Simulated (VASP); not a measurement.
# CrO2 (P4_2/mnm) in VASP: single point with revPBE

Aim: the single point of CrO2 with revPBE.

All numbers are computed with VASP 6.6.1; they aren't measurements. Logs are shortened: lines on timing, memory, paths and dates and some standing lists are left out, and cuts for length are marked.

### Step 1. The cell of the first run

It takes space group P4_2/mnm (No. 136, tetragonal). The conventional cell has a = 4.403 Å, b = 4.403 Å, c = 2.913 Å, α = 90.00°, β = 90.00°, γ = 90.00°. Within 2.5 Å of Cr (site symmetry mmm) lie 6 O at 1.89 to 1.91 Å. O (site symmetry m2m) has 3 Cr at 1.89 to 1.91 Å and 1 O at 2.46 Å within 2.5 Å.

### Step 2. Single point, revPBE, collinear spin, ferromagnetic start

INCAR

```
ALGO     = Normal         # electronic algorithm
EDIFF    = 1E-6           # SCF threshold, eV
ENCUT    = 700            # plane-wave cutoff, eV
GGA      = RE             # functional
GGA_COMPAT= False        
ISIF     = 2              # what is computed and relaxed
ISMEAR   = 0              # smearing method
ISPIN    = 2              # spin polarisation
LASPH    = True           # aspherical terms in the spheres
LCHARG   = True           # write CHGCAR
LELF     = True           # ELF
LMAXMIX  = 4              # l up to which the mixer works
LORBIT   = 11             # projections on sites
LREAL    = False          # projectors in reciprocal space
LVHAR    = True         
LWAVE    = False          # write WAVECAR
MAGMOM   = 2 2 0 0 0 0    # initial moments
NBANDS   = 39             # bands
NELM     = 200            # most SCF steps
PREC     = Accurate       # precision mode
SIGMA    = 0.05           # smearing width, eV
```

KPOINTS

```
k-points
0
Gamma
  6 6 10
```

POSCAR

```
CrO2
1.0
    4.4030760031      0.0000000000      0.0000000000
    0.0000000000      4.4030760031      0.0000000000
    0.0000000000      0.0000000000      2.9128492650
Cr O
2 4
Direct
    0.0000000000      0.0000000000      0.0000000000
    0.5000000000      0.5000000000      0.5000000000
    0.3027492540      0.3027492540      0.0000000000
    0.1972507460      0.8027492540      0.5000000000
    0.6972507460      0.6972507460      0.0000000000
    0.8027492540      0.1972507460      0.5000000000
```

Potentials or basis: VASP PAW PBE potentials, release 64 (Cr_sv, O).

On the command line:

```sh
cat potpaw_PBE.64/Cr_sv/POTCAR potpaw_PBE.64/O/POTCAR > POTCAR
mpirun -np 1 vasp_std > vasp.out
```

OUTCAR:

```text
EDIFF = 1E-6
   ENCUT = 700
   GGA = RE
   ISIF = 2
   ISMEAR = 0
   ISPIN = 2
   LASPH = True
   LORBIT = 11
   LREAL = False
   NELM = 200
   PREC = Accurate

 ion  position               nearest neighbor table
   1  0.000  0.000  0.000-   3 1.89   5 1.89   4 1.91   6 1.91   4 1.91   6 1.91
   2  0.500  0.500  0.500-   4 1.89   6 1.89   5 1.91   3 1.91   3 1.91   5 1.91
   3  0.303  0.303  0.000-   1 1.89   2 1.91   2 1.91
   4  0.197  0.803  0.500-   2 1.89   1 1.91   1 1.91
   5  0.697  0.697  0.000-   1 1.89   2 1.91   2 1.91
   6  0.803  0.197  0.500-   2 1.89   1 1.91   1 1.91

  LATTYP: Found a simple tetragonal cell.
 ALAT       =     4.4030760031
 C/A-ratio  =     0.6615487134

  Lattice vectors:

 A1 = (   4.4030760031,   0.0000000000,   0.0000000000)
 A2 = (   0.0000000000,   4.4030760031,   0.0000000000)
 A3 = (   0.0000000000,   0.0000000000,   2.9128492650)

Analysis of symmetry for initial positions (statically):
=====================================================================
 Subroutine PRICEL returns:
 Original cell was already a primitive cell.

 Routine SETGRP: Setting up the symmetry group for a
 simple tetragonal supercell.

 Subroutine GETGRP returns: Found 16 space group operations
 (whereof  8 operations were pure point group operations)
 out of a pool of 16 trial point group operations.

The static configuration has the point symmetry D_2h.
 The point group associated with its full space group is D_4h.

Analysis of symmetry for dynamics (positions and initial velocities):
=====================================================================
 Subroutine PRICEL returns:
 Original cell was already a primitive cell.

 Routine SETGRP: Setting up the symmetry group for a
 simple tetragonal supercell.

 Subroutine GETGRP returns: Found 16 space group operations
 (whereof  8 operations were pure point group operations)
 out of a pool of 16 trial point group operations.

The dynamic configuration has the point symmetry D_2h.
 The point group associated with its full space group is D_4h.

Analysis of structural, dynamic, and magnetic symmetry:
=====================================================================
 Subroutine PRICEL returns:
 Original cell was already a primitive cell.

 Routine SETGRP: Setting up the symmetry group for a
 simple tetragonal supercell.

 Subroutine GETGRP returns: Found 16 space group operations
 (whereof  8 operations were pure point group operations)
 out of a pool of 16 trial point group operations.

The overall configuration has the point symmetry D_2h.
 The point group associated with its full space group is D_4h.

 Subroutine INISYM returns: Found 16 space group operations
[... 145 lines left out ...]

 Free energy of the ion-electron system (eV)
  ---------------------------------------------------
  ext. energy  EPLUGINS =         0.00000000
  ---------------------------------------------------
  free energy    TOTEN  =       -48.47093670 eV

  energy without entropy =      -48.46986152  energy(sigma->0) =      -48.47039911

 E-fermi :   7.1656     XC(G=0): -11.7974

 val. band max:        7.1526080108   @ k =   0.3333   0.3333   0.4000
 cond. band min:       7.1790406056   @ k =   0.0000   0.0000   0.2000
 fundamental gap:      0.0264325949
 Fermi energy:         7.1655986798

 spin component 1

 k-point     1 :       0.0000    0.0000    0.0000
  band No.  band energies     occupation
      1     -66.4255      1.00000
      2     -66.4196      1.00000
      3     -37.7566      1.00000
      4     -37.7566      1.00000
      5     -37.6366      1.00000
      6     -37.6366      1.00000
[... 973 lines left out ...]
     37      20.9169      0.00000
     38      20.9169      0.00000

 [... further k-points ...]

 spin component 2

 k-point     1 :       0.0000    0.0000    0.0000
  band No.  band energies     occupation
      1     -64.1612      1.00000
      2     -64.1544      1.00000
      3     -35.7341      1.00000
      4     -35.7341      1.00000
      5     -35.3734      1.00000
      6     -35.3734      1.00000
[... 973 lines left out ...]
     37      21.4609      0.00000
     38      21.4609      0.00000

 [... further k-points ...]

 [bands above 38 left out]

------------------------ aborting loop because EDIFF is reached ----------------------------------------

  FORCE on cell =-STRESS in cart. coord.  units (eV):
  Direction    XX          YY          ZZ          XY          YZ          ZX
  --------------------------------------------------------------------------------------
  -------------------------------------------------------------------------------------
  Total        3.0426142      3.0426142      2.9074153      0.0000000      0.0000000      0.0000000
  in kB       86.3231125     86.3231125     82.4873359      0.0000000      0.0000000      0.0000000
  external PRESSURE =      85.0445203 kB  Pullay stress =       0.0000000 kB

 VOLUME and BASIS-vectors are now :
 -----------------------------------------------------------------------------
  energy-cutoff  :      700.00
  volume of cell :       56.47
      direct lattice vectors                 reciprocal lattice vectors
     4.403076003  0.000000000  0.000000000     0.227113954  0.000000000  0.000000000
     0.000000000  4.403076003  0.000000000     0.000000000  0.227113954  0.000000000
     0.000000000  0.000000000  2.912849265     0.000000000  0.000000000  0.343306470

 POSITION                                       TOTAL-FORCE (eV/Angst)
 -----------------------------------------------------------------------------------
      0.00000      0.00000      0.00000         0.000000      0.000000      0.000000
      2.20154      2.20154      1.45642         0.000000      0.000000      0.000000
      1.33303      1.33303      0.00000         0.022939      0.022939     -0.000000
      0.86851      3.53457      1.45642        -0.022939      0.022939     -0.000000
      3.07005      3.07005      0.00000        -0.022939     -0.022939      0.000000
      3.53457      0.86851      1.45642         0.022939     -0.022939      0.000000
 -----------------------------------------------------------------------------------
    total drift:                               -0.000000      0.000000     -0.000000

  FREE ENERGIE OF THE ION-ELECTRON SYSTEM (eV)
  ---------------------------------------------------
  free  energy   TOTEN  =       -48.4709366968 eV

  energy  without entropy=      -48.4698615192  energy(sigma->0) =      -48.47039911

 total charge

# of ion       s       p       d       tot
------------------------------------------
    1        2.155   6.057   3.369  11.581
    2        2.155   6.057   3.369  11.581
    3        1.572   3.485   0.000   5.057
    4        1.572   3.485   0.000   5.057
    5        1.572   3.485   0.000   5.057
    6        1.572   3.485   0.000   5.057
--------------------------------------------------
tot         10.598  26.055   6.738  43.392

 magnetization (x)

# of ion       s       p       d       tot
------------------------------------------
    1        0.013   0.012   1.931   1.957
    2        0.013   0.012   1.931   1.957
    3       -0.003  -0.075   0.000  -0.078
    4       -0.003  -0.075   0.000  -0.078
    5       -0.003  -0.075   0.000  -0.078
    6       -0.003  -0.075   0.000  -0.078
--------------------------------------------------
tot          0.015  -0.276   3.863   3.602
```

OSZICAR:

```text
N       E                     dE             d eps       ncg     rms          rms(c)
DAV:   1     0.892799824837E+03    0.89280E+03   -0.32919E+04 12505   0.328E+03
DAV:   2     0.173162996046E+02   -0.87548E+03   -0.83417E+03 10920   0.739E+02
DAV:   3    -0.585258529643E+02   -0.75842E+02   -0.73917E+02 13460   0.229E+02
DAV:   4    -0.631619444671E+02   -0.46361E+01   -0.46006E+01 17673   0.460E+01
DAV:   5    -0.638257294090E+02   -0.66378E+00   -0.66290E+00 13949   0.153E+01    0.392E+01
DAV:   6    -0.561004411213E+02    0.77253E+01   -0.66151E+01 15326   0.135E+02    0.547E+01
DAV:   7    -0.498187761084E+02    0.62817E+01   -0.53139E+01 16828   0.119E+02    0.155E+01
DAV:   8    -0.484255012998E+02    0.13933E+01   -0.26799E+00 15831   0.267E+01    0.605E+00
DAV:   9    -0.484703937692E+02   -0.44892E-01   -0.55058E-01 17880   0.990E+00    0.360E+00
DAV:  10    -0.484619905654E+02    0.84032E-02   -0.13505E-01 17701   0.532E+00    0.167E+00
DAV:  11    -0.484745000199E+02   -0.12509E-01   -0.14460E-02 16319   0.157E+00    0.103E+00
DAV:  12    -0.484722116905E+02    0.22883E-02   -0.49998E-03 17697   0.120E+00    0.479E-01
DAV:  13    -0.484708515052E+02    0.13602E-02   -0.22305E-03 17116   0.881E-01    0.148E-01
DAV:  14    -0.484709185787E+02   -0.67073E-04   -0.35568E-04 15524   0.199E-01    0.400E-02
DAV:  15    -0.484709322095E+02   -0.13631E-04   -0.29302E-05 15531   0.678E-02    0.175E-02
DAV:  16    -0.484709359046E+02   -0.36952E-05   -0.21676E-06  8905   0.192E-02    0.639E-03
DAV:  17    -0.484709366968E+02   -0.79220E-06   -0.10022E-06  7632   0.107E-02
   1 F= -.48470937E+02 E0= -.48470399E+02  d E =-.107518E-02  mag=     4.0000
```

stdout:

```text
POSCAR found type information on POSCAR CrO
 POSCAR found :  2 types and       6 ions
 scaLAPACK will be used
 -----------------------------------------------------------------------------
|                                                                             |
|                                                                             |
|     You enforced a specific xc type in the INCAR file but a different       |
|     I HOPE YOU KNOW WHAT YOU ARE DOING!                                     |
|                                                                             |
 -----------------------------------------------------------------------------

 LDA part: xc-table for (Slater+PW92), standard interpolation
 POSCAR, INCAR and KPOINTS ok, starting setup
 FFT: planning ... GRIDC
 FFT: planning ... GRID_SOFT
 FFT: planning ... GRID
 WAVECAR not read
 entering main loop
```

It took 6.2 min on 1 thread of Intel Xeon Platinum 8488C (Sapphire Rapids), shared host; peak memory 0.42 GiB.

Results:

```yaml
Free_energy: -48.4709 eV
Pressure: 8.5 GPa
Largest_force: 0.032 eV/Å
Band_gap_on_the_k_mesh: zero (filled and empty bands overlap)
Net_moment: 4.00 μB per cell
Site_moments: Cr +1.96; O -0.08 μB
Valence_electrons_inside_the_program's_atomic_spheres: Cr 11.58; O 5.06
```

Forces on the atoms (eV/Å):
```
Cr   0.000  0.000  0.000
Cr   0.000  0.000  0.000
O    0.023  0.023  0.000
O   -0.023  0.023  0.000
O   -0.023 -0.023  0.000
O    0.023 -0.023  0.000
```

Stress tensor (GPa, compression positive):
```
8.63 0.00 0.00
0.00 8.63 0.00
0.00 0.00 8.25
```

Caveat: the cell stands under pressure; the PAW data sets were made with another functional, which shifts forces and pressure a little; semilocal functionals often make such compounds metallic where correlation or magnetic order opens a gap, which also shifts bond lengths; the run started ferromagnetic, and an antiferromagnetic order may lie lower in energy. With open d or f shells a metallic result of revPBE can be an artefact of self-interaction; +U or a hybrid may open a gap.

The gap in the log of VASP goes by the Fermi energy; the results here count the filled bands.